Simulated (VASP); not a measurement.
# Ge (P6_3/mmc) in VASP: notebook, part 2 of 2

VASP 6.6.1.

### 4 Single point, r2SCAN

POSCAR reads:

```
Ge
1.0
   -3.9956487014      0.0000000000      0.0000000000
   -1.9978243507     -3.4603332801      0.0000000000
    0.0000000000      0.0000000000     13.2054219171
Ge
8
Direct
    0.6666666667      0.6666666667      0.0314907170
    0.6666666667      0.6666666667      0.5314907170
    0.3333333333      0.3333333333      0.2814907170
    0.3333333333      0.3333333333      0.7814907170
    0.6666666667      0.6666666667      0.2185092830
    0.6666666667      0.6666666667      0.7185092830
    0.3333333333      0.3333333333      0.4685092830
    0.3333333333      0.3333333333      0.9685092830
```

INCAR.step1 reads:

```
SYSTEM = Ge
PREC = Accurate
ENCUT = 520
ISMEAR = 0
SIGMA = 0.03
LREAL = .FALSE.
LASPH = .TRUE.
NELM = 100
NBANDS = 66
GGA = PE
ALGO = Normal
EDIFF = 1E-4
LWAVE = .TRUE.
LCHARG = .FALSE.
```

INCAR.step2 reads:

```
SYSTEM = Ge
PREC = Accurate
ENCUT = 520
EDIFF = 1E-6
ISMEAR = 0
SIGMA = 0.03
LREAL = .FALSE.
LASPH = .TRUE.
NELM = 100
ALGO = Normal
ISIF = 2
LWAVE = .FALSE.
LCHARG = .TRUE.
METAGGA = R2SCAN
LMIXTAU = .TRUE.
LELF = .TRUE.
LVHAR = .TRUE.
NBANDS = 66
ISTART = 1
```

KPOINTS reads:

```
Automatic mesh
0
G
  10 10 3
  0 0 0
```

Potentials or basis: VASP PAW PBE potentials, release 64 (Ge_d).

Started as:

```
$ cat potpaw_PBE.64/Ge_d/POTCAR > POTCAR
$ cp INCAR.step1 INCAR
$ mpirun -np 1 vasp_std > vasp.out
$ cp INCAR.step2 INCAR
$ mpirun -np 1 vasp_std > vasp.out
```

OUTCAR:

```text
SYSTEM = Ge
   PREC = Accurate
   ENCUT = 520
   EDIFF = 1E-6
   ISMEAR = 0
   LREAL = .FALSE.
   LASPH = .TRUE.
   NELM = 100
   ISIF = 2
   METAGGA = R2SCAN
   ISTART = 1

 ion  position               nearest neighbor table
   1  0.667  0.667  0.031-   8 2.45   8 2.45   8 2.45   5 2.47
   2  0.667  0.667  0.531-   7 2.45   7 2.45   7 2.45   6 2.47
   3  0.333  0.333  0.281-   5 2.45   5 2.45   5 2.45   7 2.47
   4  0.333  0.333  0.781-   6 2.45   6 2.45   6 2.45   8 2.47
   5  0.667  0.667  0.219-   3 2.45   3 2.45   3 2.45   1 2.47
   6  0.667  0.667  0.719-   4 2.45   4 2.45   4 2.45   2 2.47
   7  0.333  0.333  0.469-   2 2.45   2 2.45   2 2.45   3 2.47
   8  0.333  0.333  0.969-   1 2.45   1 2.45   1 2.45   4 2.47
[... 7 lines left out ...]
 A1 = (   1.9978243507,   3.4603332801,   0.0000000000)
 A2 = (  -3.9956487014,   0.0000000000,   0.0000000000)
 A3 = (   0.0000000000,   0.0000000000,  13.2054219171)

Analysis of symmetry for initial positions (statically):
=====================================================================
 Subroutine PRICEL returns following result:

  LATTYP: Found a hexagonal cell.
 ALAT       =     3.9956487015
 C/A-ratio  =     1.6524753430

  Lattice vectors:

 A1 = (   1.9978243507,   3.4603332801,   0.0000000000)
 A2 = (  -3.9956487014,   0.0000000000,   0.0000000000)
 A3 = (   0.0000000000,   0.0000000000,   6.6027109586)

   2 primitive cells build up your supercell.

 Routine SETGRP: Setting up the symmetry group for a
 hexagonal supercell.

 Subroutine GETGRP returns: Found 24 space group operations
 (whereof 12 operations were pure point group operations)
 out of a pool of 24 trial point group operations.

The static configuration has the point symmetry D_3d.
 The point group associated with its full space group is D_6h.

Analysis of symmetry for dynamics (positions and initial velocities):
=====================================================================
 Subroutine PRICEL returns following result:

  LATTYP: Found a hexagonal cell.
[... 148 lines left out ...]
   METAGGA = R2SCAN    functional components
   LHFCALC =     F    Hartree Fock is set to
   AEXX    =    0.0000 exact exchange contribution
   IVDW    =     0    specifies the selected vdW correction
   LEPSILON=     F    determine dielectric tensor
   LRPA    =     F    only Hartree local field effects (RPA)
 non-spin polarized calculation
 Gauss-broadening in eV      SIGMA  =   0.03
  energy-cutoff  :      520.00
  volume of cell :      182.58
 maximum number of plane-waves:      4963
 NGX is ok and might be reduce to    30

 number of electron     112.0000043 magnetization

 Free energy of the ion-electron system (eV)
  ---------------------------------------------------
  ext. energy  EPLUGINS =         0.00000000
  ---------------------------------------------------
  free energy    TOTEN  =      -110.83463701 eV

  energy without entropy =     -110.83460587  energy(sigma->0) =     -110.83462144

 E-fermi :   4.9442     XC(G=0): -10.7720

 val. band max:        4.9026617179   @ k =   0.0000   0.0000   0.0000
 cond. band min:       4.9790643493   @ k =   0.0000   0.0000   0.0000
 fundamental gap:      0.0764026314
 Fermi energy:         4.9441812736

 k-point     1 :       0.0000    0.0000    0.0000
  band No.  band energies     occupation
      1     -20.7989      2.00000
      2     -20.7989      2.00000
      3     -20.7827      2.00000
      4     -20.7827      2.00000
      5     -20.7826      2.00000
      6     -20.7826      2.00000
[... 1645 lines left out ...]
     65       9.2632      0.00000
     66       9.6204      0.00000

 [... further k-points ...]

------------------------ aborting loop because EDIFF is reached ----------------------------------------

  FORCE on cell =-STRESS in cart. coord.  units (eV):
  Direction    XX          YY          ZZ          XY          YZ          ZX
  --------------------------------------------------------------------------------------
  -------------------------------------------------------------------------------------
  Total        0.0505538      0.0505538      0.0173122      0.0000000     -0.0000000      0.0000000
  in kB        0.4436155      0.4436155      0.1519165      0.0000000     -0.0000000      0.0000000
  external PRESSURE =       0.3463825 kB  Pullay stress =       0.0000000 kB

 VOLUME and BASIS-vectors are now :
 -----------------------------------------------------------------------------
  energy-cutoff  :      520.00
  volume of cell :      182.58
      direct lattice vectors                 reciprocal lattice vectors
    -3.995648701  0.000000000  0.000000000    -0.250272252  0.144494752  0.000000000
    -1.997824351 -3.460333280  0.000000000     0.000000000 -0.288989504  0.000000000
     0.000000000  0.000000000 13.205421917     0.000000000  0.000000000  0.075726471

 POSITION                                       TOTAL-FORCE (eV/Angst)
 -----------------------------------------------------------------------------------
     -3.99565     -2.30689      0.41585         0.000000     -0.000000      0.006357
     -3.99565     -2.30689      7.01856         0.000000      0.000000      0.006357
     -1.99782     -1.15344      3.71720        -0.000000      0.000000      0.006357
     -1.99782     -1.15344     10.31991         0.000000      0.000000      0.006357
     -3.99565     -2.30689      2.88551        -0.000000     -0.000000     -0.006357
     -3.99565     -2.30689      9.48822        -0.000000     -0.000000     -0.006357
     -1.99782     -1.15344      6.18686        -0.000000      0.000000     -0.006357
     -1.99782     -1.15344     12.78957         0.000000      0.000000     -0.006357
 -----------------------------------------------------------------------------------
    total drift:                                0.000000      0.000000     -0.000000

  FREE ENERGIE OF THE ION-ELECTRON SYSTEM (eV)
  ---------------------------------------------------
  free  energy   TOTEN  =      -110.8346370087 eV

  energy  without entropy=     -110.8346058687  energy(sigma->0) =     -110.83462144
```

Run time: 12 min. Hardware: 1 thread of Intel Xeon Platinum 8488C (Sapphire Rapids), shared host; peak memory 0.44 GiB.

What came out:

- Free energy: -110.8346 eV
- Pressure: 0.0 GPa
- Largest force: 0.006 eV/Å
- Band gap on the k mesh: 0.08 eV

Forces in eV/Å, atoms in the order of the input:
```
Ge   0.000  0.000  0.006
Ge   0.000  0.000  0.006
Ge   0.000  0.000  0.006
Ge   0.000  0.000  0.006
Ge   0.000  0.000 -0.006
Ge   0.000  0.000 -0.006
Ge   0.000  0.000 -0.006
Ge   0.000  0.000 -0.006
```

Caveat: the PAW data sets were made with another functional, which shifts forces and pressure a little. A k mesh can miss the band edges.

### 5 Overview

| cell | k mesh | smearing | gap on the mesh (eV) | pressure (GPa) | largest force (eV/Å) |
| --- | --- | --- | --- | --- | --- |
| a = 3.816, b = 3.816, c = 6.688 Å, angles 90.0, 90.0, 120.0°, 4 atoms, atomic positions A | 12 × 12 × 6 | gaussian 0.01 eV | 0.03 | 6.8 | - |
| a = 3.816, b = 3.816, c = 6.781 Å, angles 90.0, 90.0, 120.0°, 4 atoms, atomic positions B | 12 × 12 × 6 | gaussian 0.01 eV | none | 5.9 | 0.34 |
| a = 3.996, b = 3.996, c = 13.205 Å, angles 90.0, 90.0, 60.0°, 8 atoms, atomic positions C | 10 × 10 × 3 | gaussian 0.03 eV | 0.08 | 0.0 | 0.01 |

Alike in all rows: task single point; level r2SCAN; potentials or basis VASP PAW PBE potentials, release 64 (Ge_d); no spin polarisation; cutoff (eV) 520.

Caveats: the PAW data sets were made with another functional, which shifts forces and pressure a little; the stress differs along the axes, from 0 to 10 GPa (at least some runs); the stress differs along the axes, from -3 to 10 GPa (at least some runs); semilocal functionals underestimate gaps, and a narrow one can read as zero (at least some runs).

Total energies depend on the potentials used, so only differences within one code and one set of settings carry meaning.

The gap in the log of VASP goes by the Fermi energy; the results here count the filled bands.